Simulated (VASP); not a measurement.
# AgBr (I4/mmm) in VASP: notebook, part 2 of 2

VASP 6.6.1.

**4. Single point, LDA (zz strain of +2 %)**

INCAR reads:

```
SYSTEM = AgBr
PREC     = Accurate       ! precision mode
ENCUT    = 500            ! plane-wave cutoff, eV
EDIFF    = 1E-6           ! SCF threshold, eV
ISMEAR   = -1             ! smearing method
SIGMA    = 0.03           ! smearing width, eV
LREAL    = .FALSE.        ! projectors in reciprocal space
LASPH    = .TRUE.         ! aspherical terms in the spheres
NELM     = 120            ! most SCF steps
ALGO     = Normal         ! electronic algorithm
ISIF     = 2              ! what is computed and relaxed
LWAVE    = .FALSE.        ! write WAVECAR
LCHARG   = .FALSE.        ! write CHGCAR
GGA      = CA             ! functional
NBANDS   = 16             ! bands
GGA_COMPAT= .FALSE.
```

KPOINTS reads:

```
Automatic mesh
0
G
  7 7 7
  0 0 0
```

POSCAR reads:

```
AgBr
1.0
    0.0000000000      2.8860500000      2.9437710000
    2.8860500000      0.0000000000      2.9437710000
    2.8860500000      2.8860500000      0.0000000000
Ag Br
1 1
Direct
    0.5000000000      0.5000000000      0.5000000000
    0.0000000000      0.0000000000      0.0000000000
```

Potentials or basis: VASP PAW LDA potentials, release 64 (Ag, Br).

Command:

```sh
$ cat potpaw_LDA.64/Ag/POTCAR potpaw_LDA.64/Br/POTCAR > POTCAR
$ mpirun -np 1 vasp_std > vasp.out
```

OUTCAR:

```text
SYSTEM = AgBr
   PREC = Accurate
   ENCUT = 500
   EDIFF = 1E-6
   ISMEAR = -1
   LREAL = .FALSE.
   LASPH = .TRUE.
   NELM = 120
   ISIF = 2
   GGA = CA

 ion  position               nearest neighbor table
   1  0.500  0.500  0.500-   2 2.89   2 2.89   2 2.89   2 2.89   2 2.94   2 2.94
   2  0.000  0.000  0.000-   1 2.89   1 2.89   1 2.89   1 2.89   1 2.94   1 2.94

  LATTYP: Found a body centered tetragonal cell.
 ALAT       =     4.0814910517
 C/A-ratio  =     1.4424978336

  Lattice vectors:

 A1 = (  -2.8860500000,   0.0000000000,   2.9437710000)
 A2 = (   2.8860500000,   0.0000000000,   2.9437710000)
 A3 = (   0.0000000000,   2.8860500000,  -2.9437710000)

Analysis of symmetry for initial positions (statically):
=====================================================================
 Subroutine PRICEL returns:
 Original cell was already a primitive cell.

 Routine SETGRP: Setting up the symmetry group for a
 body centered tetragonal supercell.

 Subroutine GETGRP returns: Found 16 space group operations
 (whereof 16 operations were pure point group operations)
 out of a pool of 16 trial point group operations.

The static configuration has the point symmetry D_4h.

Analysis of symmetry for dynamics (positions and initial velocities):
=====================================================================
 Subroutine PRICEL returns:
 Original cell was already a primitive cell.

 Routine SETGRP: Setting up the symmetry group for a
 body centered tetragonal supercell.

 Subroutine GETGRP returns: Found 16 space group operations
 (whereof 16 operations were pure point group operations)
 out of a pool of 16 trial point group operations.

The dynamic configuration has the point symmetry D_4h.

 Subroutine INISYM returns: Found 16 space group operations
 (whereof 16 operations are pure point group operations),
 and found     1 'primitive' translations

----------------------------------------------------------------------------------------

[... 111 lines left out ...]
     AMIX     =   0.40;   BMIX     =  1.00
     AMIX_MAG =   1.60;   BMIX_MAG =  1.00
  volume/ion in A,a.u.               =      24.52       165.47
  Fermi-wavevector in a.u.,A,eV,Ry     =   1.172155  2.215052 18.693693  1.373948
  Thomas-Fermi vector in A             =   2.308588
   LORBIT       =      0    0 simple, 1 ext, 2 COOP (PROOUT), +10 PAW based schemes
   GGA     = CA    functional components
   LHFCALC =     F    Hartree Fock is set to
   AEXX    =    0.0000 exact exchange contribution
   IVDW    =     0    specifies the selected vdW correction
   LEPSILON=     F    determine dielectric tensor
   LRPA    =     F    only Hartree local field effects (RPA)
 non-spin polarized calculation
  energy-cutoff  :      500.00
  volume of cell :       49.04
 maximum number of plane-waves:      1271
 NGX is ok and might be reduce to    30
   NGX = 15   NGY = 15   NGZ = 15

 number of electron      18.0000002 magnetization

 Free energy of the ion-electron system (eV)
  ---------------------------------------------------
  ext. energy  EPLUGINS =         0.00000000
  ---------------------------------------------------
  free energy    TOTEN  =        -6.30756313 eV

  energy without entropy =       -6.30755459  energy(sigma->0) =       -6.30755886

 E-fermi :   3.2907     XC(G=0): -10.0964

 val. band max:        3.0325383602   @ k =   0.4286   0.0000   0.0000
 cond. band min:       3.4657058076   @ k =   0.0000   0.0000   0.0000
 fundamental gap:      0.4331674474
 Fermi energy:         3.2907065226

 k-point     1 :       0.0000    0.0000    0.0000
  band No.  band energies     occupation
      1     -11.8216      2.00000
      2       0.3019      2.00000
      3       0.3228      2.00000
      4       0.3351      2.00000
      5       0.3459      2.00000
      6       0.3459      2.00000
[... 433 lines left out ...]
      3      -0.8549      2.00000
      4      -0.6983      2.00000
      5       0.5507      2.00000
      6       0.6343      2.00000
[... 8 lines left out ...]
     15      15.7925      0.00000
     16      17.1803      0.00000

 [... further k-points ...]

------------------------ aborting loop because EDIFF is reached ----------------------------------------

  FORCE on cell =-STRESS in cart. coord.  units (eV):
  Direction    XX          YY          ZZ          XY          YZ          ZX
  --------------------------------------------------------------------------------------
  -------------------------------------------------------------------------------------
  Total       -1.6369137     -1.6369137     -1.6895084      0.0000000     -0.0000000     -0.0000000
  in kB      -53.4804013    -53.4804013    -55.1987463      0.0000000     -0.0000000     -0.0000000
  external PRESSURE =     -54.0531830 kB  Pullay stress =       0.0000000 kB

 VOLUME and BASIS-vectors are now :
 -----------------------------------------------------------------------------
  energy-cutoff  :      500.00
  volume of cell :       49.04
      direct lattice vectors                 reciprocal lattice vectors
     0.000000000  2.886050000  2.943771000    -0.173247172  0.173247172  0.169850168
     2.886050000  0.000000000  2.943771000     0.173247172 -0.173247172  0.169850168
     2.886050000  2.886050000  0.000000000     0.173247172  0.173247172 -0.169850168

 POSITION                                       TOTAL-FORCE (eV/Angst)
 -----------------------------------------------------------------------------------
      2.88605      2.88605      2.94377         0.000000     -0.000000      0.000000
      0.00000      0.00000      0.00000        -0.000000      0.000000     -0.000000
 -----------------------------------------------------------------------------------
    total drift:                                0.000000      0.000000      0.000000

  FREE ENERGIE OF THE ION-ELECTRON SYSTEM (eV)
  ---------------------------------------------------
  free  energy   TOTEN  =        -6.3075631343 eV

  energy  without entropy=       -6.3075545852  energy(sigma->0) =       -6.30755886
```

stdout:

```text
POSCAR found type information on POSCAR AgBr
 POSCAR found :  2 types and       2 ions
 scaLAPACK will be used
 LDA part: xc-table for (Slater(with rela. corr.)+CA(PZ))
 , standard interpolation
 POSCAR, INCAR and KPOINTS ok, starting setup
 FFT: planning ... GRIDC
 FFT: planning ... GRID_SOFT
 FFT: planning ... GRID
 WAVECAR not read
 entering main loop
```

Wall time 52 s (1 thread of Intel Xeon 8259CL, shared host); peak memory 0.16 GiB.

What came out:

| Quantity | Value |
| --- | --- |
| Free energy | -6.3076 eV |
| Pressure | -5.4 GPa |
| Band gap on the k mesh | 0.43 eV (least direct gap 2.17 eV) |

Stress tensor (GPa, compression positive):
```
-5.35  0.00  0.00
 0.00 -5.35  0.00
 0.00  0.00 -5.52
```

Caveat: the cell differs from its parent crystal (zz strain of +2 %); the cell stands under tension; an odd mesh through Γ misses points on the zone boundary, where band edges can lie.

**5. Single point, LDA (zz strain of +1 %)**

INCAR reads:

```
SYSTEM = AgBr
PREC = Accurate
ENCUT = 500
EDIFF = 1E-6
ISMEAR = -1
SIGMA = 0.03
LREAL = .False.
LASPH = .True.
NELM = 120
ALGO = Normal
ISIF = 2
LWAVE = .False.
LCHARG = .True.
GGA = CA
LELF = .True.
LVHAR = .True.
NBANDS = 16
GGA_COMPAT = .False.
```

KPOINTS reads:

```
Automatic mesh
0
Gamma
  7 7 7
  0 0 0
```

POSCAR reads:

```
AgBr
1.0
    0.0000000000      2.8860500000      2.9149105000
    2.8860500000      0.0000000000      2.9149105000
    2.8860500000      2.8860500000      0.0000000000
Ag Br
1 1
Direct
    0.5000000000      0.5000000000      0.5000000000
    0.0000000000      0.0000000000      0.0000000000
```

Command:

```sh
$ cat potpaw_LDA.64/Ag/POTCAR potpaw_LDA.64/Br/POTCAR > POTCAR
$ mpirun -np 1 vasp_std > vasp.out
```

Run time: 62 s. Hardware: 1 thread of Intel Xeon 8259CL, shared host; peak memory 0.17 GiB.

The run converged. Its results:

- Free energy: -6.3236 eV
- Pressure: -5.1 GPa
- Band gap on the k mesh: 0.46 eV (least direct gap 2.23 eV)

Stress tensor (GPa, compression positive):
```
-5.07  0.00  0.00
 0.00 -5.07  0.00
 0.00  0.00 -5.18
```

Levels at points of the mesh, in eV from the valence-band top:
```
           k point  band 5  band 6  band 7  band 8  band 9  band 10  band 11  band 12  band 13  band 14
(0.00, 0.00, 0.00)   -2.70   -2.70   -1.80   -1.80   -1.77     0.46     9.86     9.89     9.89    10.98
```

Caveat: the cell differs from its parent crystal (zz strain of +1 %); the cell stands under tension; an odd mesh through Γ misses points on the zone boundary, where band edges can lie.

**6. Single point, LDA (equal xx and yy strain of +2 %)**

INCAR reads:

```
SYSTEM = AgBr
ALGO = Normal
EDIFF = 1E-6
ENCUT = 500
GGA = CA
GGA_COMPAT = .FALSE.
ISIF = 2
ISMEAR = -1
LASPH = .TRUE.
LCHARG = .FALSE.
LREAL = .FALSE.
LWAVE = .FALSE.
NBANDS = 16
NELM = 120
PREC = Accurate
SIGMA = 0.03
```

KPOINTS reads:

```
k-points
0
G
  7 7 7
  0 0 0
```

POSCAR reads:

```
AgBr
1.0
    0.0000000000      2.9437710000      2.8860500000
    2.9437710000      0.0000000000      2.8860500000
    2.9437710000      2.9437710000      0.0000000000
Ag Br
1 1
Direct
    0.5000000000      0.5000000000      0.5000000000
    0.0000000000      0.0000000000      0.0000000000
```

Potentials or basis: VASP PAW LDA potentials, release 64 (Ag, Br).

Command:

```sh
$ cat potpaw_LDA.64/Ag/POTCAR potpaw_LDA.64/Br/POTCAR > POTCAR
$ mpirun -np 1 vasp_std > vasp.out
```

It took 56 s on 1 thread of Intel Xeon 8259CL, shared host; peak memory 0.17 GiB.

Results (log left out):

```
Free energy            : -6.2727 eV
Pressure               : -6.0 GPa
Band gap on the k mesh : 0.44 eV (least direct gap 2.13 eV)
```

Stress tensor (GPa, compression positive):
```
-6.03  0.00  0.00
 0.00 -6.03  0.00
 0.00  0.00 -5.94
```

Levels at points of the mesh, in eV from the valence-band top:
| k point | band 6 | band 7 | band 8 | band 9 | band 10 | band 11 | band 12 | band 13 |
| --- | --- | --- | --- | --- | --- | --- | --- | --- |
| (0.00, 0.00, 0.00) | -2.59 | -1.77 | -1.69 | -1.69 | 0.44 | 9.83 | 9.83 | 9.90 |

Caveat: the cell differs from its parent crystal (equal xx and yy strain of +2 %); the cell stands under tension; an odd mesh through Γ misses points on the zone boundary, where band edges can lie.

**7. Summary**

| cell | gap on the mesh (eV) | pressure (GPa) |
| --- | --- | --- |
| a = 4.061, b = 4.061, c = 4.041 Å, angles 60.2, 60.2, 59.7°, 2 atoms | 0.46 | -4.0 |
| a = 4.061, b = 4.061, c = 4.081 Å, angles 59.8, 59.8, 60.3°, 2 atoms | 0.46 | -4.4 |
| a = 4.123, b = 4.123, c = 4.081 Å, angles 60.3, 60.3, 59.3°, 2 atoms | 0.43 | -5.4 |
| a = 4.102, b = 4.102, c = 4.081 Å, angles 60.2, 60.2, 59.7°, 2 atoms | 0.46 | -5.1 |
| a = 4.123, b = 4.123, c = 4.163 Å, angles 59.7, 59.7, 60.7°, 2 atoms | 0.44 | -6.0 |

Alike in all rows: task single point; level LDA; potentials or basis VASP PAW LDA potentials, release 64 (Ag, Br); no spin polarisation; k mesh 7 × 7 × 7; cutoff (eV) 500; smearing fermi-dirac 0.03 eV.

Caveats: the cell stands under tension; an odd mesh through Γ misses points on the zone boundary, where band edges can lie.

Total energies depend on the potentials used, so only differences within one code and one set of settings carry meaning.
